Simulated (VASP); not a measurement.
Runs of VASP 6.6.1 on CaSe. The structure is that of space group Fm-3m (No. 225), or close to it. The cells are those of the table. 

```csv
cell,gap on the mesh (eV),pressure (GPa)
"a = 4.127 Å, angles 60.0°, 2 atoms",1.92,3.5
"a = 4.083 Å, angles 60.0°, 2 atoms",1.83,(b)
"a = 4.255 Å, angles 60.0°, 2 atoms",2.14,(a)
"a = 4.349 Å, angles 60.0°, 2 atoms",2.26,-3.7
"a = 4.296 Å, angles 60.0°, 2 atoms",2.19,-2.4
"a = 4.171 Å, angles 60.0°, 2 atoms",(c),1.7
"a = 4.038 Å, angles 60.0°, 2 atoms",1.73,8.2
```

Alike in all rows: task single point; level PBE; potentials or basis VASP PAW PBE potentials, release 64 (Ca_sv, Se); no spin polarisation; k mesh 8 × 8 × 8; cutoff (eV) 500; smearing gaussian 0.02 eV.

Task: Fill in the values left out.

Result: (a) -1.2; (b) 5.7; (c) 2.00.

Caveats: the cell stands under pressure (at least some runs); the cell stands under tension (at least some runs).

A k mesh can miss the band edges, and the runs leave out spin-orbit coupling on Se.

Time and hardware: 7 timed runs behind this (PBE single point; inputs of 2 atoms) took 17 to 22 s of wall time each (median 18 s), on one MPI rank of Intel Xeon Platinum 8259CL (Skylake/Cascade Lake). Launch command: `mpirun -np 1 vasp_std > vasp.out`. The hosts were shared with other jobs, which can slow a run.
